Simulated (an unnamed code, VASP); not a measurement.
## TaSi2 in VASP and in the unnamed code

```xyz
9
Lattice="4.7703 0.0000 0.0000 -2.3852 4.1312 0.0000 0.0000 0.0000 6.5511" Properties=species:S:1:pos:R:3 pbc="T T T"
Ta   -1.1926    2.0656    1.0918
Ta    1.1926    2.0656    5.4592
Ta    2.3852    0.0000    3.2755
Si    2.3852    2.8226    3.2755
Si   -1.2519    3.4769    5.4592
Si    1.2519    3.4769    1.0918
Si    0.0000    1.3086    3.2755
Si    3.6371    0.6543    5.4592
Si    1.1333    0.6543    1.0918
```

Alike in both runs: functional r2SCAN; dispersion rVV10; k mesh 9 × 9 × 6; occupations gaussian, width 0.1 eV; no spin polarisation.

The unnamed code relaxed the structure, and its values are those at the end. VASP's run is a single point on that final structure, the one shown.

|  | VASP | unnamed code |
| --- | --- | --- |
| version | VASP 6.6.1 | unnamed code |
| potentials or method | VASP PAW PBE potentials, release 64 (Ta_pv, Si) | scalar-relativistic, plane waves, PAW |
| plane-wave cutoff (eV) | 550 | 500 |
| valence electrons in the cell | 57 | 63 |

The unnamed code gave:

| Quantity | Value |
| --- | --- |
| gap on the k mesh at the Fermi level (eV) | none |
| pressure (GPa) | 0.0 |
| rms of the force components (eV/Å) | 0.001 |

Question: What did VASP give for the same quantities?

Answer: gap on the k mesh at the Fermi level (eV): none; pressure (GPa): 0.4; rms of the force components (eV/Å): 0.004.

VASP's potentials were made for PBE, not for r2SCAN. A gap of «none» marks a metal or a gap that the smearing closes. VASP's potentials hold 57 valence electrons a cell and the unnamed code's 63, so a difference there can come from the potentials and not from the codes.

Neither program's run includes spin-orbit coupling.

Time and hardware:

- unnamed code: 51 s of wall time on 4 threads of an AMD EPYC 7R43 (Zen 3), started by `dft run input.yaml --threads 4 --pin off --max-ram 10240MiB --backend cpu --events-out ev --progress --plain --runs-dir out`.

Each time is that of a single run on a host shared with other jobs, which can slow it. The unnamed code's time covers its whole relaxation, of 4 steps. The unnamed code was a development build. These times show the scale of the cost.
